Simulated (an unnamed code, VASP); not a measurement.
## Na4CoSi in VASP and in the unnamed code

The input INCAR:

```
SYSTEM = Na4CoSi
ALGO     = Normal         ! electronic algorithm
EDIFF    = 1E-6           ! SCF threshold, eV
ENCUT    = 520            ! plane-wave cutoff, eV
GGA      = PE             ! functional
ISIF     = 2              ! what is computed and relaxed
ISMEAR   = 0              ! smearing method
ISPIN    = 2              ! spin polarisation
LASPH    = .TRUE.         ! aspherical terms in the spheres
LCHARG   = .FALSE.        ! write CHGCAR
LMAXMIX  = 4              ! l up to which the mixer works
LORBIT   = 11             ! projections on sites
LREAL    = .FALSE.        ! projectors in reciprocal space
LWAVE    = .FALSE.        ! write WAVECAR
MAGMOM   = 0 0 0 0 3 0    ! initial moments
NBANDS   = 34             ! bands
NELM     = 150            ! most SCF steps
PREC     = Accurate       ! precision mode
SIGMA    = 0.1            ! smearing width, eV
```

The input KPOINTS:

```
k-points
0
G
  4 4 4
  0 0 0
```

File POSCAR:

```
Na4CoSi
1.0
    0.0000000000      3.7058059875      3.7058059875
    3.7058059875      0.0000000000      3.7058059875
    3.7058059875      3.7058059875      0.0000000000
Na Co Si
4 1 1
Direct
    0.3750000000      0.8750000000      0.3750000000
    0.3750000000      0.3750000000      0.8750000000
    0.3750000000      0.3750000000      0.3750000000
    0.8750000000      0.3750000000      0.3750000000
    0.0000000000      0.0000000000      0.0000000000
    0.7500000000      0.7500000000      0.7500000000
```

Input for the unnamed code:

```yaml
crystal:
  lattice:
    - [0.0, 3.7058059875, 3.7058059875]
    - [3.7058059875, 0.0, 3.7058059875]
    - [3.7058059875, 3.7058059875, 0.0]
  atoms:
    - { symbol: Na, position: [0.375, 0.875, 0.375] }
    - { symbol: Na, position: [0.375, 0.375, 0.875] }
    - { symbol: Na, position: [0.375, 0.375, 0.375] }
    - { symbol: Na, position: [0.875, 0.375, 0.375] }
    - { symbol: Co, position: [0.0, 0.0, 0.0], spin: 3.0 }
    - { symbol: Si, position: [0.75, 0.75, 0.75] }
basis:
  ecutwfc: 420
kpoints:
  mp_grid: { grid: [4, 4, 4] }
hamiltonian:
  xc: pbe
scf:
  occupations: { method: gaussian, width: 0.1 }
  lower_state_search: "off"
output:
  forces: true
  stress: true
  eigenvalues: true
  populations: true
magnetization:
  spin_polarized: true
```

Alike in both runs: task single point; functional PBE; k mesh 4 × 4 × 4; occupations gaussian, width 0.1 eV; collinear spin.

|  | VASP | unnamed code |
| --- | --- | --- |
| version | VASP 6.6.1 | unnamed code |
| potentials or method | VASP PAW PBE potentials, release 64 (Na_pv, Co, Si) | scalar-relativistic, plane waves, PAW |
| plane-wave cutoff (eV) | 520 | 420 |
| valence electrons in the cell | 41 | 57 |

VASP gave:

| Property | Result |
| --- | --- |
| gap on the k mesh at the Fermi level (eV) | none |
| pressure (GPa) | 8.3 |
| net moment per atom (μB) | 0.25 |
| size of the moment on the site where the two differ most (μB) | 1.49 |

Question: Which values does the unnamed code return?

Answer: gap on the k mesh at the Fermi level (eV): none; pressure (GPa): 8.2; net moment per atom (μB): 0.25; size of the moment on the site where the two differ most (μB): 1.53.

Site moments also hang on the region over which each program counts them. A gap of «none» marks a metal or a gap that the smearing closes. The functional is the same, so the differences come from potentials, cutoffs and numerics. VASP's potentials hold 41 valence electrons a cell and the unnamed code's 57, so a difference there can come from the potentials and not from the codes.

The k mesh is coarse, so the values compare programs but aren't converged.

Time and hardware:

|  | VASP | unnamed code |
| --- | --- | --- |
| wall time | not given | 3.2 s |
| run on | 1 core | 1 thread |
| processor | AMD EPYC 9R45 (Zen 5) | AMD EPYC 9R45 (Zen 5) |
| launch command | `mpirun -np 1 vasp_std > vasp.out` | `dft run input.yaml --threads 1 --pin off --max-ram 2560MiB --backend cpu --events-out ev --progress --plain --runs-dir out` |

Each run was timed once on a shared host, so it is rough. A run may also have computed things that aren't shown. The unnamed code was a development build. These times show the scale of the cost.
